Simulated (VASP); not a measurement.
# GeW (I-4m2) in VASP: single point with PBE

Aim: the single point of GeW with PBE.

Program: VASP 6.6.1. These are calculated values, not measurements. Logs are shortened: lines on timing, memory, paths and dates and some standing lists are left out, and cuts for length are marked.

## 1. The cell of the first run

It takes space group I-4m2 (No. 119, tetragonal). The conventional cell has a = 5.025 Å, b = 5.025 Å, c = 2.723 Å, α = 90.00°, β = 90.00°, γ = 90.00°. Within 3.4 Å of Ge (site symmetry -4m2) lie 8 W at 2.60 to 3.24 Å and 2 Ge at 2.72 Å. Within 3.4 Å of W (site symmetry -4m2) lie 8 Ge at 2.60 to 3.24 Å and 2 W at 2.72 Å.

The cell was generated, and may not be a known phase.

## 2. Single point, PBE

File INCAR:

```
SYSTEM = GeW
  PREC = Accurate
  ENCUT = 500
  EDIFF = 1E-6
  ISMEAR = 0
  SIGMA = 0.2
  LREAL = .FALSE.
  LASPH = .TRUE.
  NELM = 120
  ALGO = Normal
  ISIF = 2
  LWAVE = .FALSE.
  LCHARG = .FALSE.
  GGA = PE
  NBANDS = 21
  GGA_COMPAT = .FALSE.
```

File KPOINTS:

```
regular mesh
0
G
  8 8 8
  0 0 0
```

File POSCAR:

```
GeW
1.0
   -2.5126100703      2.5126100703      1.3614752656
    2.5126100703     -2.5126100703      1.3614752656
    2.5126100703      2.5126100703     -1.3614752656
Ge W
1 1
Direct
    0.0000000000      0.0000000000      0.0000000000
    0.2500000000      0.7500000000      0.5000000000
```

Potentials or basis: VASP PAW PBE potentials, release 64 (Ge_d, W_sv).

Command:

```
> cat potpaw_PBE.64/Ge_d/POTCAR potpaw_PBE.64/W_sv/POTCAR > POTCAR
> mpirun -np 1 vasp_std > vasp.out
```

OUTCAR:

```text
SYSTEM = GeW
   PREC = Accurate
   ENCUT = 500
   EDIFF = 1E-6
   ISMEAR = 0
   LREAL = .FALSE.
   LASPH = .TRUE.
   NELM = 120
   ISIF = 2
   GGA = PE

 ion  position               nearest neighbor table
   1  0.000  0.000  0.000-   2 2.60   2 2.60   2 2.60   2 2.60
   2  0.250  0.750  0.500-   1 2.60   1 2.60   1 2.60   1 2.60

  LATTYP: Found a body centered tetragonal cell.
 ALAT       =     5.0252201406
 C/A-ratio  =     0.5418569645

  Lattice vectors:

 A1 = (  -2.5126100703,   2.5126100703,   1.3614752656)
 A2 = (   2.5126100703,  -2.5126100703,   1.3614752656)
 A3 = (   2.5126100703,   2.5126100703,  -1.3614752656)

Analysis of symmetry for initial positions (statically):
=====================================================================
 Subroutine PRICEL returns:
 Original cell was already a primitive cell.

 Routine SETGRP: Setting up the symmetry group for a
 body centered tetragonal supercell.

 Subroutine GETGRP returns: Found  8 space group operations
 (whereof  8 operations were pure point group operations)
 out of a pool of 16 trial point group operations.

The static configuration has the point symmetry D_2d.

Analysis of symmetry for dynamics (positions and initial velocities):
=====================================================================
 Subroutine PRICEL returns:
 Original cell was already a primitive cell.

 Routine SETGRP: Setting up the symmetry group for a
 body centered tetragonal supercell.

 Subroutine GETGRP returns: Found  8 space group operations
 (whereof  8 operations were pure point group operations)
 out of a pool of 16 trial point group operations.

The dynamic configuration has the point symmetry D_2d.

 Subroutine INISYM returns: Found  8 space group operations
 (whereof  8 operations are pure point group operations),
 and found     1 'primitive' translations

----------------------------------------------------------------------------------------

                                     Primitive cell

  volume of cell :      34.3811

  direct lattice vectors                    reciprocal lattice vectors
    -2.512610070  2.512610070  1.361475266     0.000000000  0.198996257  0.367248684
     2.512610070 -2.512610070  1.361475266     0.198996257  0.000000000  0.367248684
     2.512610070  2.512610070 -1.361475266     0.198996257  0.198996257  0.000000000

  length of vectors
     3.805263937  3.805263937  3.805263937     0.417697386  0.417697386  0.281423206

  position of ions in fractional coordinates (direct lattice)
     0.000000000  0.000000000  0.000000000
     0.250000000  0.750000000  0.500000000

  ion indices of the primitive-cell ions
   primitive index   ion index
                 1           1
                 2           2

----------------------------------------------------------------------------------------

 KPOINTS: regular mesh

Automatic generation of k-mesh.
 Grid dimensions read from file:
 generate k-points for:    8    8    8

 Generating k-lattice:

  Cartesian coordinates                     Fractional coordinates (reciprocal lattice)
     0.000000000  0.024874532  0.045906086     0.125000000  0.000000000  0.000000000
     0.024874532  0.000000000  0.045906086     0.000000000  0.125000000  0.000000000
     0.024874532  0.024874532  0.000000000     0.000000000  0.000000000  0.125000000

  Length of vectors
     0.052212173  0.052212173  0.035177901

  Shift w.r.t. Gamma in fractional coordinates (k-lattice)
     0.000000000  0.000000000  0.000000000

 Subroutine IBZKPT returns following result:
 ===========================================

 Found     59 irreducible k-points:

 Following reciprocal coordinates:
            Coordinates               Weight
  0.000000  0.000000  0.000000      1.000000
  0.125000  0.000000  0.000000      8.000000
  0.250000  0.000000  0.000000      8.000000
  0.375000  0.000000 -0.000000      8.000000
  0.500000  0.000000  0.000000      4.000000
  0.125000  0.125000  0.000000      8.000000
[... 16 lines left out ...]
  0.250000  0.125000  0.125000     16.000000
  0.375000  0.125000  0.125000      8.000000
 [... further k-points ...]
   k-points           NKPTS =     59   k-points in BZ     NKDIM =     59   number of bands    NBANDS=     21
   number of dos      NEDOS =    301   number of ions     NIONS =      2
   total plane-waves  NPLWV =  21952
   dimension x,y,z NGX =    28 NGY =   28 NGZ =   28
   dimension x,y,z NGXF=    56 NGYF=   56 NGZF=   56
   ions per type =               1   1
   NGX,Y,Z   is equivalent  to a cutoff of  12.23, 12.23, 12.23 a.u.
   NGXF,Y,Z  is equivalent  to a cutoff of  24.47, 24.47, 24.47 a.u.
 SYSTEM =  GeW
   PREC   = accura    normal or accurate (medium, high low for compatibility)
   ISTART =      0    job   : 0-new  1-cont  2-samecut
   ICHARG =      2    charge: 1-file 2-atom 10-const
   ISPIN  =      1    spin polarized calculation?
   LNONCOLLINEAR =      F non collinear calculations
   LSORBIT =      F    spin-orbit coupling
   LASPH  =      T    aspherical Exc in radial PAW
   ENCUT  =  500.0 eV  36.75 Ry    6.06 a.u.   6.94  6.94  6.94*2*pi/ulx,y,z
   NELM   =    120;   NELMIN=  2; NELMDL= -5     # of ELM steps
   EDIFF  = 0.1E-05   stopping-criterion for ELM
   LREAL  =      F    real-space projection
   EDIFFG = 0.1E-04   stopping-criterion for IOM
   NSW    =      0    number of steps for IOM
   IBRION =     -1    ionic relax: 0-MD 1-quasi-New 2-CG
   NFREE  =      0    steps in history (QN), initial steepest desc. (CG)
   ISIF   =      2    stress and relaxation
   ISYM   =      2    0-nonsym 1-usesym 2-fastsym
   POTIM  = 0.5000    time-step for ionic-motion
   TEBEG  =    0.0;   TEEND  =   0.0 temperature during run
   PSTRESS=    0.0 pullay stress
   NELECT =      28.0000    total number of electrons
   NUPDOWN=      -1.0000    fix difference up-down
   EMIN   =  10.00;   EMAX   =-10.00  energy-range for DOS
   EFERMI =   0.00;   METHOD = LEGACY
   ISMEAR =     0;   SIGMA  =   0.20  broadening in eV -4-tet -1-fermi 0-gaus
   EFERMI_NEDOS =   21; number of points for ismear=-14 and -15
   IALGO  =     38    algorithm
   IMIX   =      4    mixing-type and parameters
     AMIX     =   0.40;   BMIX     =  1.00
     AMIX_MAG =   1.60;   BMIX_MAG =  1.00
  volume/ion in A,a.u.               =      17.19       116.01
  Fermi-wavevector in a.u.,A,eV,Ry     =   1.528812  2.889037 31.800453  2.337267
  Thomas-Fermi vector in A             =   2.636520
   LORBIT       =      0    0 simple, 1 ext, 2 COOP (PROOUT), +10 PAW based schemes
   GGA     = PE    functional components
   LHFCALC =     F    Hartree Fock is set to
   AEXX    =    0.0000 exact exchange contribution
   IVDW    =     0    specifies the selected vdW correction
   LEPSILON=     F    determine dielectric tensor
   LRPA    =     F    only Hartree local field effects (RPA)
 non-spin polarized calculation
 Gauss-broadening in eV      SIGMA  =   0.20
  energy-cutoff  :      500.00
  volume of cell :       34.38
 maximum number of plane-waves:       888
   NGX = 13   NGY = 13   NGZ = 13

 number of electron      27.9999994 magnetization

 Free energy of the ion-electron system (eV)
  ---------------------------------------------------
  ext. energy  EPLUGINS =         0.00000000
  ---------------------------------------------------
  free energy    TOTEN  =       -15.57013066 eV

  energy without entropy =      -15.52482461  energy(sigma->0) =      -15.54747764

 E-fermi :   9.3164     XC(G=0): -12.4206

 val. band max:        9.3081000559   @ k =   0.5000   0.2500   0.1250
 cond. band min:       9.3390147009   @ k =  -0.1250   0.1250   0.1250
 fundamental gap:      0.0309146449
 Fermi energy:         9.3164318727

 k-point     1 :       0.0000    0.0000    0.0000
  band No.  band energies     occupation
      1     -65.1045      2.00000
      2     -29.4217      2.00000
      3     -29.4217      2.00000
      4     -28.6851      2.00000
      5     -15.6842      2.00000
      6     -15.5026      2.00000
[... 13 lines left out ...]
     20      21.4785      0.00000
     21      21.5507      0.00000

 k-point     2 :       0.1250    0.0000    0.0000
  band No.  band energies     occupation
      1     -65.0953      2.00000
      2     -29.4107      2.00000
      3     -29.4101      2.00000
      4     -28.8260      2.00000
      5     -15.6544      2.00000
      6     -15.5111      2.00000
[... 13 lines left out ...]
     20      20.7657      0.00000
     21      22.1685      0.00000

 k-point     3 :       0.2500    0.0000    0.0000
  band No.  band energies     occupation
      1     -65.0729      2.00000
      2     -29.3841      2.00000
      3     -29.3821      2.00000
      4     -29.1555      2.00000
      5     -15.5824      2.00000
      6     -15.5393      2.00000
[... 13 lines left out ...]
     20      19.2211      0.00000
     21      19.4051      0.00000

 k-point     4 :       0.3750    0.0000   -0.0000
  band No.  band energies     occupation
      1     -65.0506      2.00000
      2     -29.4735      2.00000
      3     -29.3548      2.00000
      4     -29.3538      2.00000
      5     -15.5686      2.00000
      6     -15.5639      2.00000
[... 13 lines left out ...]
     20      18.4497      0.00000
     21      20.6765      0.00000

 k-point     5 :       0.5000    0.0000    0.0000
  band No.  band energies     occupation
      1     -65.0413      2.00000
      2     -29.6002      2.00000
      3     -29.3438      2.00000
      4     -29.3420      2.00000
      5     -15.5806      2.00000
      6     -15.5749      2.00000
[... 13 lines left out ...]
     20      18.5018      0.00000
     21      18.7639      0.00000
[... 382 lines left out ...]
     20      17.3458      0.00000
     21      21.5564      0.00000

 k-point    22 :       0.1250    0.1250    0.1250
  band No.  band energies     occupation
      1     -65.0728      2.00000
      2     -29.3978      2.00000
      3     -29.3768      2.00000
      4     -29.1557      2.00000
      5     -15.5818      2.00000
      6     -15.5398      2.00000
[... 13 lines left out ...]
     20      18.3335      0.00000
     21      19.6604      0.00000

 k-point    23 :       0.2500    0.1250    0.1250
  band No.  band energies     occupation
      1     -65.0505      2.00000
      2     -29.4728      2.00000
      3     -29.3633      2.00000
      4     -29.3493      2.00000
      5     -15.5686      2.00000
      6     -15.5668      2.00000
[... 13 lines left out ...]
     20      17.6267      0.00000
     21      19.4803      0.00000

 k-point    24 :       0.3750    0.1250    0.1250
  band No.  band energies     occupation
      1     -65.0413      2.00000
      2     -29.5995      2.00000
      3     -29.3446      2.00000
      4     -29.3431      2.00000
      5     -15.5806      2.00000
      6     -15.5780      2.00000
[... 13 lines left out ...]
     20      17.8060      0.00000
     21      20.5164      0.00000

 [... further k-points ...]
[... 5 lines left out ...]
  --------------------------------------------------------------------------------------
  -------------------------------------------------------------------------------------
  Total       -0.0574045     -0.0574045      0.1331232      0.0000000      0.0000000      0.0000000
  in kB       -2.6750777     -2.6750777      6.2036098      0.0000000      0.0000000      0.0000000
  external PRESSURE =       0.2844848 kB  Pullay stress =       0.0000000 kB

 VOLUME and BASIS-vectors are now :
 -----------------------------------------------------------------------------
  energy-cutoff  :      500.00
  volume of cell :       34.38
      direct lattice vectors                 reciprocal lattice vectors
    -2.512610070  2.512610070  1.361475266     0.000000000  0.198996257  0.367248684
     2.512610070 -2.512610070  1.361475266     0.198996257  0.000000000  0.367248684
     2.512610070  2.512610070 -1.361475266     0.198996257  0.198996257  0.000000000

 POSITION                                       TOTAL-FORCE (eV/Angst)
 -----------------------------------------------------------------------------------
      0.00000      0.00000      0.00000         0.000000     -0.000000      0.000000
      2.51261      0.00000      0.68074        -0.000000      0.000000     -0.000000
 -----------------------------------------------------------------------------------
    total drift:                               -0.000000      0.000000     -0.000000

  FREE ENERGIE OF THE ION-ELECTRON SYSTEM (eV)
  ---------------------------------------------------
  free  energy   TOTEN  =       -15.5701306600 eV

  energy  without entropy=      -15.5248246132  energy(sigma->0) =      -15.54747764
```

Wall time 52 s (1 thread of Intel Xeon 8481C, shared host); peak memory 0.18 GiB.

What came out:

| Item | Value |
| --- | --- |
| Free energy | -15.5701 eV |
| Pressure | 0.0 GPa |
| Band gap on the k mesh | zero (bands 14 and 15 overlap by 1.85 eV) |

Caveat: spin-orbit coupling is left out, which moves the levels of the heavy elements.

The gap in the log of VASP goes by the Fermi energy; the results here count the filled bands.